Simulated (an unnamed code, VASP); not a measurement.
# Two plane-wave programs on Ru

File INCAR:

```
SYSTEM = Ru
  PREC = Accurate
  ENCUT = 520
  EDIFF = 1E-6
  ISMEAR = -1
  SIGMA = 0.05
  LREAL = .FALSE.
  LASPH = .TRUE.
  NELM = 150
  ALGO = Normal
  ISIF = 2
  LWAVE = .FALSE.
  LCHARG = .FALSE.
  ISPIN = 2
  MAGMOM = 1 1
  LORBIT = 11
  LMAXMIX = 4
  GGA = PE
  NBANDS = 25
```

Contents of KPOINTS:

```
Automatic mesh
0
G
  22 22 12
  0 0 0
```

File POSCAR:

```
Ru
1.0
    2.7596756782      0.0000000000      0.0000000000
   -1.3798378391      2.3899492435      0.0000000000
    0.0000000000      0.0000000000      4.3421258582
Ru
2
Direct
    0.3333333333      0.6666666667      0.2500000000
    0.6666666667      0.3333333333      0.7500000000
```

Input for the unnamed code:

```yaml
crystal:
  lattice:
    - [2.7596756782, 0.0, 0.0]
    - [-1.3798378391, 2.3899492435, 0.0]
    - [0.0, 0.0, 4.3421258582]
  atoms:
    - { symbol: Ru, position: [0.3333333333, 0.6666666667, 0.25], spin: 1.0 }
    - { symbol: Ru, position: [0.6666666667, 0.3333333333, 0.75], spin: 1.0 }
hamiltonian:
  xc: pbe
  pseudopotentials:
    kind: paw
    paw:
      Ru: "pseudopotentials/Ru.paw"
basis:
  ecutwfc: 420
  fft_grid_basis: typed
kpoints:
  mp_grid: { grid: [22, 22, 12], shift: [0, 0, 0] }
magnetization:
  spin_polarized: true
scf:
  occupations: { method: fermi_dirac, width: 0.05 }
output:
  stress: true
```

Alike in both runs: task single point; functional PBE; k mesh 22 × 22 × 12; occupations fermi-dirac, width 0.05 eV; collinear spin.

|  | VASP | unnamed code |
| --- | --- | --- |
| version | VASP 6.6.1 | unnamed code |
| potentials or method | VASP PAW PBE potentials, release 64 (Ru_pv) | plane waves (420 eV) with PAW, scalar-relativistic |
| plane-wave cutoff (eV) | 520 | 420 |
| valence electrons in the cell | 28 | 32 |

```csv
,VASP,unnamed code,unnamed code less VASP
pressure (GPa),-11.3,-11.2,+0.15
"traceless stress, the component that is largest in VASP (GPa)",0.17,0.17,-0.003
net moment per atom (μB),0.00,0.00,0.000
```

The functional is the same, so the differences come from potentials, cutoffs and numerics. VASP's potentials hold 28 valence electrons a cell and the unnamed code's 32, so a difference there can come from the potentials and not from the codes. The unnamed code's warnings: seeded moment not kept.
